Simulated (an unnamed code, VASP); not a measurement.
# Two plane-wave programs on C

Contents of POSCAR:

```
C
1.0
    4.9103180334      0.0000000000      0.0000000000
   -2.4551590167      4.2524601576      0.0000000000
    0.0000000000      0.0000000000     25.7825552604
C
8
Direct
    0.1666691562      0.6665024824      0.7280516347
    0.1664999928      0.1666641771      0.7280516347
    0.6666666667      0.6666666667      0.7276324179
    0.6668308509      0.1668333405      0.7280516347
    0.3331691491      0.5000024896      0.7280516347
    0.3333333333      1.0000000000      0.7276324179
    0.8333308438      0.4998333261      0.7280516347
    0.8335000072      1.0001641843      0.7280516347
```

Contents of INCAR.step1:

```
SYSTEM = C
PREC = Accurate
ENCUT = 580
ISMEAR = 0
SIGMA = 0.04
LREAL = .FALSE.
LASPH = .TRUE.
NELM = 120
LDIPOL = .TRUE.
IDIPOL = 3
DIPOL = 0.5 0.5 0.728
NBANDS = 26
GGA = PE
ALGO = Normal
EDIFF = 1E-5
LWAVE = .TRUE.
LCHARG = .FALSE.
GGA_COMPAT = .FALSE.
NELMDL = -8
```

The input INCAR.step2:

```
SYSTEM = C
PREC = Accurate
ENCUT = 580
EDIFF = 1E-6
ISMEAR = 0
SIGMA = 0.04
LREAL = .FALSE.
LASPH = .TRUE.
NELM = 120
ALGO = Normal
ISIF = 2
LWAVE = .FALSE.
LCHARG = .FALSE.
LDIPOL = .TRUE.
IDIPOL = 3
DIPOL = 0.5 0.5 0.728
METAGGA = R2SCAN
LMIXTAU = .TRUE.
LUSE_VDW = .TRUE.
IVDW_NL = 2
BPARAM = 11.95
CPARAM = 0.0093
NBANDS = 26
ISTART = 1
GGA_COMPAT = .FALSE.
```

Contents of KPOINTS:

```
Automatic mesh
0
G
  9 9 1
  0 0 0
```

Input for the unnamed code:

```yaml
crystal:
  lattice:
    - [4.9103180334, 0.0, 0.0]
    - [-2.4551590167, 4.2524601576, 0.0]
    - [0.0, 0.0, 25.7825552604]
  atoms:
    - { symbol: C, position: [0.1666691562, 0.6665024824, 0.7280516347] }
    - { symbol: C, position: [0.1664999928, 0.1666641771, 0.7280516347] }
    - { symbol: C, position: [0.6666666667, 0.6666666667, 0.7276324179] }
    - { symbol: C, position: [0.6668308509, 0.1668333405, 0.7280516347] }
    - { symbol: C, position: [0.3331691491, 0.5000024896, 0.7280516347] }
    - { symbol: C, position: [0.3333333333, 1.0, 0.7276324179] }
    - { symbol: C, position: [0.8333308438, 0.4998333261, 0.7280516347] }
    - { symbol: C, position: [0.8335000072, 1.0001641843, 0.7280516347] }
basis:
  ecutwfc: 500
kpoints:
  mp_grid: { grid: [9, 9, 1] }
hamiltonian:
  xc: r2scan
  dispersion: rvv10
  pseudopotentials: { kind: paw, paw: { folder: soft_1 } }
scf:
  occupations: { method: gaussian, width: 0.04 }
  n_extra_bands: 8
  max_iter: 160
output:
  forces: true
  eigenvalues: true
  write_density: true
  write_potential: true
  elf: true
  volumetric_format: npy
efield:
  axis: 3
  dipole_correction: true
```

Alike in both runs: task single point; functional r2SCAN; dispersion rVV10; k mesh 9 × 9 × 1; occupations gaussian, width 0.04 eV; no spin polarisation.

```csv
,VASP,unnamed code
version,VASP 6.6.1,unnamed code
potentials or method,"VASP PAW PBE potentials, release 64 (C)","scalar-relativistic, plane waves, PAW"
plane-wave cutoff (eV),580,500
valence electrons in the cell,32,32
```

|  | VASP | unnamed code | unnamed code less VASP |
| --- | --- | --- | --- |
| gap on the k mesh at the Fermi level (eV) | none | none | - |
| rms of the force components (eV/Å) | 0.060 | 0.061 | +0.0003 |

VASP's potentials were made for PBE, not for r2SCAN. Atom by atom the forces differ by 0.001 eV/Å (rms over components). A gap of «none» marks a metal or a gap that the smearing closes. The unnamed code's warnings: xc potential rough in thin density.

Time and hardware:

|  | unnamed code | VASP |
| --- | --- | --- |
| wall time | 26 s | not given |
| run on | 2 threads | 1 core |
| processor | AMD EPYC 7R13 (Zen 3) | virtual AMD Turin |
| launch command | `dft run input.yaml --threads 2 --pin off --max-ram 32768MiB --backend cpu --events-out ev --progress --plain --runs-dir out` | `mpirun -np 1 vasp_std > vasp.out` |

Each run was timed once on a host shared with other jobs, which can slow it. A time includes anything else that the run computed. The unnamed code was a development build.
